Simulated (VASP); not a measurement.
# Ru (Fm-3m) in VASP: notebook

Runs on Ru. Level: PBE. Tasks: single point.

Program: VASP 6.6.1. These are calculated values, not measurements. Logs are shortened: lines on timing, memory, paths and dates and some standing lists are left out, and cuts for length are marked.

**1. The cell of the first run**

Symmetry: Fm-3m, No. 225, cubic system. Conventional cell: a = 3.652 Å, b = 3.652 Å, c = 3.652 Å, α = 90.00°, β = 90.00°, γ = 90.00°. Within 3.4 Å of Ru (site symmetry m-3m) lie 12 Ru at 2.58 Å.

This isn't the form of Ru at room conditions, which is hcp.

**2. Single point, PBE, collinear spin, ferromagnetic start (12.18 Å³/atom)**

INCAR reads:

```
SYSTEM = Ru
ALGO = Normal
EDIFF = 1E-7
ENCUT = 520
GGA = PE
ISIF = 2
ISMEAR = -1
ISPIN = 2
LASPH = .TRUE.
LCHARG = .FALSE.
LMAXMIX = 4
LORBIT = 11
LREAL = .FALSE.
LWAVE = .FALSE.
MAGMOM = 1
NBANDS = 17
NELM = 150
PREC = Accurate
SIGMA = 0.05
```

KPOINTS reads:

```
k-points
0
G
  23 23 23
  0 0 0
```

POSCAR reads:

```
Ru
1.0
    0.0000000000      1.8261595118      1.8261595118
    1.8261595118      0.0000000000      1.8261595118
    1.8261595118      1.8261595118      0.0000000000
Ru
1
Direct
    0.0000000000      0.0000000000      0.0000000000
```

Potentials or basis: VASP PAW PBE potentials, release 64 (Ru_pv).

On the command line:

```bash
cat potpaw_PBE.64/Ru_pv/POTCAR > POTCAR
mpirun -np 1 vasp_std > vasp.out
```

OUTCAR:

```text
SYSTEM = Ru
   EDIFF = 1E-7
   ENCUT = 520
   GGA = PE
   ISIF = 2
   ISMEAR = -1
   ISPIN = 2
   LASPH = .TRUE.
   LORBIT = 11
   LREAL = .FALSE.
   NELM = 150
   PREC = Accurate

 ion  position               nearest neighbor table
   1  0.000  0.000  0.000-

  LATTYP: Found a face centered cubic cell.
 ALAT       =     3.6523190236

  Lattice vectors:

 A1 = (   0.0000000000,   1.8261595118,   1.8261595118)
 A2 = (   1.8261595118,   0.0000000000,   1.8261595118)
 A3 = (   1.8261595118,   1.8261595118,   0.0000000000)

Analysis of symmetry for initial positions (statically):
=====================================================================
 Subroutine PRICEL returns:
 Original cell was already a primitive cell.

 Routine SETGRP: Setting up the symmetry group for a
 face centered cubic supercell.

 Subroutine GETGRP returns: Found 48 space group operations
 (whereof 48 operations were pure point group operations)
 out of a pool of 48 trial point group operations.

The static configuration has the point symmetry O_h .

Analysis of symmetry for dynamics (positions and initial velocities):
=====================================================================
 Subroutine PRICEL returns:
 Original cell was already a primitive cell.

 Routine SETGRP: Setting up the symmetry group for a
 face centered cubic supercell.

 Subroutine GETGRP returns: Found 48 space group operations
 (whereof 48 operations were pure point group operations)
 out of a pool of 48 trial point group operations.

The dynamic configuration has the point symmetry O_h .

Analysis of structural, dynamic, and magnetic symmetry:
=====================================================================
 Subroutine PRICEL returns:
 Original cell was already a primitive cell.

 Routine SETGRP: Setting up the symmetry group for a
 face centered cubic supercell.

 Subroutine GETGRP returns: Found 48 space group operations
 (whereof 48 operations were pure point group operations)
 out of a pool of 48 trial point group operations.

The overall configuration has the point symmetry O_h .

 Subroutine INISYM returns: Found 48 space group operations
 (whereof 48 operations are pure point group operations),
 and found     1 'primitive' translations

[... 97 lines left out ...]
   NFREE  =      0    steps in history (QN), initial steepest desc. (CG)
   ISIF   =      2    stress and relaxation
   ISYM   =      2    0-nonsym 1-usesym 2-fastsym
   POTIM  = 0.5000    time-step for ionic-motion
   TEBEG  =    0.0;   TEEND  =   0.0 temperature during run
   PSTRESS=    0.0 pullay stress
   NELECT =      14.0000    total number of electrons
   NUPDOWN=      -1.0000    fix difference up-down
   EMIN   =  10.00;   EMAX   =-10.00  energy-range for DOS
   EFERMI =   0.00;   METHOD = LEGACY
   ISMEAR =    -1;   SIGMA  =   0.05  broadening in eV -4-tet -1-fermi 0-gaus
   EFERMI_NEDOS =   21; number of points for ismear=-14 and -15
   IALGO  =     38    algorithm
   IMIX   =      4    mixing-type and parameters
     AMIX     =   0.40;   BMIX     =  1.00
     AMIX_MAG =   1.60;   BMIX_MAG =  1.00
  volume/ion in A,a.u.               =      12.18        82.19
  Fermi-wavevector in a.u.,A,eV,Ry     =   1.714887  3.240666 40.012515  2.940837
  Thomas-Fermi vector in A             =   2.792361
   LORBIT       =     11    0 simple, 1 ext, 2 COOP (PROOUT), +10 PAW based schemes
   GGA     = PE    functional components
   LHFCALC =     F    Hartree Fock is set to
   AEXX    =    0.0000 exact exchange contribution
   IVDW    =     0    specifies the selected vdW correction
   LEPSILON=     F    determine dielectric tensor
   LRPA    =     F    only Hartree local field effects (RPA)
 spin polarized calculation
  energy-cutoff  :      520.00
  volume of cell :       12.18
 maximum number of plane-waves:       338
   NGX =  9   NGY =  9   NGZ =  9

 number of electron      13.9999999 magnetization      -0.0000240

 number of electron      13.9999999 magnetization       0.0000084

 Free energy of the ion-electron system (eV)
  ---------------------------------------------------
  ext. energy  EPLUGINS =         0.00000000
  ---------------------------------------------------
  free energy    TOTEN  =        -8.88270183 eV

  energy without entropy =       -8.87501643  energy(sigma->0) =       -8.87885913

 E-fermi :  14.8482     XC(G=0): -14.8032

 val. band max:       14.8468453087   @ k =   0.1739   0.0870   0.0435
 cond. band min:      14.8497199260   @ k =   0.4783   0.3043   0.0000
 fundamental gap:      0.0028746174
 Fermi energy:        14.8481815642

 spin component 1

 k-point     1 :       0.0000    0.0000    0.0000
  band No.  band energies     occupation
      1     -27.5953      1.00000
      2     -27.5953      1.00000
      3     -27.5953      1.00000
      4       6.3023      1.00000
      5      11.7963      1.00000
      6      11.7963      1.00000
[... 459 lines left out ...]
      6      11.6992      1.00000
[... 9 lines left out ...]
     16      46.9979      0.00000
     17      49.7370      0.00000

 [... further k-points ...]

 spin component 2

 k-point     1 :       0.0000    0.0000    0.0000
  band No.  band energies     occupation
      1     -27.5953      1.00000
      2     -27.5953      1.00000
      3     -27.5953      1.00000
      4       6.3023      1.00000
      5      11.7963      1.00000
      6      11.7963      1.00000
[... 459 lines left out ...]
      6      11.6992      1.00000
[... 9 lines left out ...]
     16      46.9979      0.00000
     17      49.7370      0.00000

 [... further k-points ...]
[... 5 lines left out ...]
  --------------------------------------------------------------------------------------
  -------------------------------------------------------------------------------------
  Total        4.0335025      4.0335025      4.0335025      0.0000000     -0.0000000      0.0000000
  in kB      530.5750128    530.5750128    530.5750128      0.0000000     -0.0000000      0.0000000
  external PRESSURE =     530.5750128 kB  Pullay stress =       0.0000000 kB

 VOLUME and BASIS-vectors are now :
 -----------------------------------------------------------------------------
  energy-cutoff  :      520.00
  volume of cell :       12.18
      direct lattice vectors                 reciprocal lattice vectors
     0.000000000  1.826159512  1.826159512    -0.273798645  0.273798645  0.273798645
     1.826159512  0.000000000  1.826159512     0.273798645 -0.273798645  0.273798645
     1.826159512  1.826159512  0.000000000     0.273798645  0.273798645 -0.273798645

 POSITION                                       TOTAL-FORCE (eV/Angst)
 -----------------------------------------------------------------------------------
      0.00000      0.00000      0.00000         0.000000      0.000000      0.000000
 -----------------------------------------------------------------------------------
    total drift:                                0.000000     -0.000000     -0.000000

  FREE ENERGIE OF THE ION-ELECTRON SYSTEM (eV)
  ---------------------------------------------------
  free  energy   TOTEN  =        -8.8827018267 eV

  energy  without entropy=       -8.8750164325  energy(sigma->0) =       -8.87885913

 total charge

# of ion       s       p       d       tot
------------------------------------------
    1        0.456   6.380   6.096  12.932

 magnetization (x)

# of ion       s       p       d       tot
------------------------------------------
    1        0.000  -0.000   0.000   0.000
```

Wall time 62 s (1 thread of Intel Xeon 6975P-C (Granite Rapids), shared host); peak memory 0.22 GiB.

Results:

```
Free energy                                           : -8.8827 eV
Pressure                                              : 53.1 GPa
Band gap on the k mesh                                : zero (filled and empty bands overlap)
Net moment                                            : 0.00 μB per cell
Valence electrons inside the program's atomic spheres : Ru 12.93
```

Levels at points of the mesh, in eV from the Fermi level:
Spin up:
```
           k point  band 4  band 5  band 6  band 7  band 8  band 9  band 10  band 11
(0.00, 0.00, 0.00)   -8.55   -3.05   -3.05   -3.05   -0.15   -0.15    10.42    14.90
```
Spin down:
```tsv
k point	band 3	band 4	band 5	band 6	band 7	band 8	band 9	band 10	band 11	band 12
(0.00, 0.00, 0.00)	-42.44	-8.55	-3.05	-3.05	-3.05	-0.15	-0.15	10.42	14.90	21.28
```

Caveat: the cell stands under pressure.

**3. Single point, PBE, collinear spin, ferromagnetic start (12.73 Å³/atom)**

This run uses another cell than the first one, of 12.73 Å³/atom.

INCAR reads:

```
PREC = Accurate
ENCUT = 520
EDIFF = 1E-6
ISMEAR = -1
SIGMA = 0.05
LREAL = False
LASPH = True
NELM = 150
ALGO = Normal
ISIF = 2
LWAVE = False
LCHARG = False
ISPIN = 2
MAGMOM = 1
LORBIT = 11
LMAXMIX = 4
GGA = PE
NBANDS = 17
```

KPOINTS reads:

```
Automatic mesh
0
Gamma
  23 23 23
```

POSCAR reads:

```
Ru
1.0
    0.0000000000      1.8534196429      1.8534196429
    1.8534196429      0.0000000000      1.8534196429
    1.8534196429      1.8534196429      0.0000000000
Ru
1
Direct
    0.0000000000      0.0000000000      0.0000000000
```

Potentials or basis: VASP PAW PBE potentials, release 64 (Ru_pv).

On the command line:

```bash
cat potpaw_PBE.64/Ru_pv/POTCAR > POTCAR
mpirun -np 1 vasp_std > vasp.out
```

Run time: 48 s. Hardware: 1 thread of Intel Xeon 6975P-C (Granite Rapids), shared host; peak memory 0.22 GiB.

The run converged. Its results:

```
Free energy                                           : -9.0268 eV
Pressure                                              : 30.6 GPa
Band gap on the k mesh                                : zero (filled and empty bands overlap)
Net moment                                            : 0.00 μB per cell
Valence electrons inside the program's atomic spheres : Ru 12.82
```

Levels at points of the mesh, in eV from the Fermi level:
Spin up:
```tsv
k point	band 4	band 5	band 6	band 7	band 8	band 9	band 10	band 11
(0.00, 0.00, 0.00)	-8.29	-2.86	-2.86	-2.86	-0.15	-0.15	10.45	14.97
```
Spin down:
```
           k point  band 4  band 5  band 6  band 7  band 8  band 9  band 10  band 11
(0.00, 0.00, 0.00)   -8.29   -2.86   -2.86   -2.86   -0.15   -0.15    10.45    14.97
```

Caveat: the cell stands under pressure.

**4. Single point, PBE, collinear spin, ferromagnetic start (13.29 Å³/atom)**

This run uses another cell than the first one, of 13.29 Å³/atom.

INCAR reads:

```
SYSTEM = Ru
PREC = Accurate
ENCUT = 520
EDIFF = 1E-6
ISMEAR = -1
SIGMA = 0.05
LREAL = .False.
LASPH = .True.
NELM = 150
ALGO = Normal
ISIF = 2
LWAVE = .False.
LCHARG = .False.
ISPIN = 2
MAGMOM = 1
LORBIT = 11
LMAXMIX = 4
GGA = PE
NBANDS = 17
```

KPOINTS reads:

```
Automatic mesh
0
Gamma
  23 23 23
  0 0 0
```

POSCAR reads:

```
Ru
1.0
    0.0000000000      1.8799006440      1.8799006440
    1.8799006440      0.0000000000      1.8799006440
    1.8799006440      1.8799006440      0.0000000000
Ru
1
Direct
    0.0000000000      0.0000000000      0.0000000000
```

On the command line:

```bash
cat potpaw_PBE.64/Ru_pv/POTCAR > POTCAR
mpirun -np 1 vasp_std > vasp.out
```

Wall time 53 s (1 thread of Intel Xeon 6975P-C (Granite Rapids), shared host); peak memory 0.23 GiB.

It converged, with:

| Quantity | Value |
| --- | --- |
| Free energy | -9.1030 eV |
| Pressure | 13.4 GPa |
| Band gap on the k mesh | zero (filled and empty bands overlap) |
| Net moment | 0.00 μB per cell |
| Valence electrons inside the program's atomic spheres | Ru 12.72 |

Levels at points of the mesh, in eV from the Fermi level:
Spin up:
```
           k point  band 5  band 6  band 7  band 8  band 9  band 10
(0.00, 0.00, 0.00)   -2.68   -2.68   -2.68   -0.15   -0.15    10.50
```
Spin down:
```tsv
k point	band 5	band 6	band 7	band 8	band 9	band 10
(0.00, 0.00, 0.00)	-2.68	-2.68	-2.68	-0.15	-0.15	10.50
```

Caveat: the cell stands under pressure.

(Continued in part 2 of 2.)
